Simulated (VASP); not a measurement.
The system is Zr2N.

```
Zr N
1.0
     5.41300    0.00000    0.00000
     0.00000    5.41300    0.00000
     0.00000    0.00000    3.30779
Zr N
4 2
Direct
  0.32598 0.33029 0.98618
  0.75087 0.71600 0.00777
  0.73601 0.20455 0.50319
  0.17065 0.76851 0.51766
  0.99715 0.02617 0.00072
  0.49146 0.50788 0.53023
```

```yaml
Program: VASP 6.6.1
Task: relaxation of cell and atoms
Functional: PBEsol
Potentials_or_basis: VASP PAW PBE potentials, release 64 (Zr_sv, N)
Cutoff: 600 eV
k_mesh: 4 × 4 × 6
Occupations: gaussian, width 0.1 eV
Spin: no spin polarisation
```

At the start: pressure 3.5 GPa; volume 16.15 Å³/atom.

Q: Where does the relaxation end?

A: Over 57 steps the energy falls by 405.9 meV/atom and the volume is 15.74 Å³/atom (-2.6 %); space group P1 (No. 1, to 0.1 Å) before, P4_2/mnm (No. 136, to 0.1 Å).

Step by step:
```
step  energy change (eV)  largest force (eV/Å)  pressure (GPa)  volume (Å³)
   1              0.0000                5.3484            3.50        96.92
   3             -1.8622                1.2806          -11.39       101.57
   5             -2.2689                1.2717            1.05        94.22
   7             -2.4198                0.3143            0.41        94.27
   9             -2.4309                0.0850           -0.68        94.76
  11             -2.4324                0.0729            0.16        94.34
  13             -2.4330                0.0426            0.00        94.41
  15             -2.4335                0.0396           -0.07        94.45
  17             -2.4339                0.0341            0.13        94.35
  19             -2.4341                0.0294            0.45        94.21
  21             -2.4345                0.0308            0.36        94.25
  23             -2.4349                0.0306            0.15        94.37
  25             -2.4351                0.0195           -0.16        94.50
  27             -2.4351                0.0133            0.01        94.42
  29             -2.4351                0.0133           -0.02        94.45
  31             -2.4351                0.0132            0.00        94.43
  33             -2.4352                0.0071            0.02        94.42
  35             -2.4352                0.0065            0.01        94.43
  37             -2.4352                0.0086           -0.06        94.45
  39             -2.4352                0.0079           -0.04        94.44
  41             -2.4352                0.0150           -0.01        94.43
  43             -2.4352                0.0087            0.04        94.40
  45             -2.4352                0.0089            0.10        94.39
  47             -2.4352                0.0082            0.06        94.40
  49             -2.4352                0.0148           -0.09        94.49
  51             -2.4352                0.0094           -0.04        94.44
  53             -2.4352                0.0088           -0.04        94.44
  55             -2.4352                0.0087           -0.01        94.43
  57             -2.4352                0.0035           -0.01        94.43
```

Final structure:
```xyz
6
Lattice="5.3704 0.0000 0.0001 -0.0001 5.3731 0.0002 -0.0002 -0.0002 3.2726" Properties=species:S:1:pos:R:3 pbc="T T T"
Zr    1.5615    1.6381    0.0252
Zr    3.7589    3.8306    0.0250
Zr    4.2466    1.1440    1.6613
Zr    1.0736    4.3246    1.6616
N     5.3454    0.0478    0.0252
N     2.6601    2.7343    1.6613
```

Caveat: the PAW data sets were made with another functional, which shifts forces and pressure a little.

Run time: the PBEsol cell relaxation behind this (6 atoms in its input) took 37 min (wall time) on one MPI rank of Intel Xeon 6975P-C (Granite Rapids). Launch command: `mpirun -np 1 vasp_std > vasp.out`. The host was shared, so the time is rough.
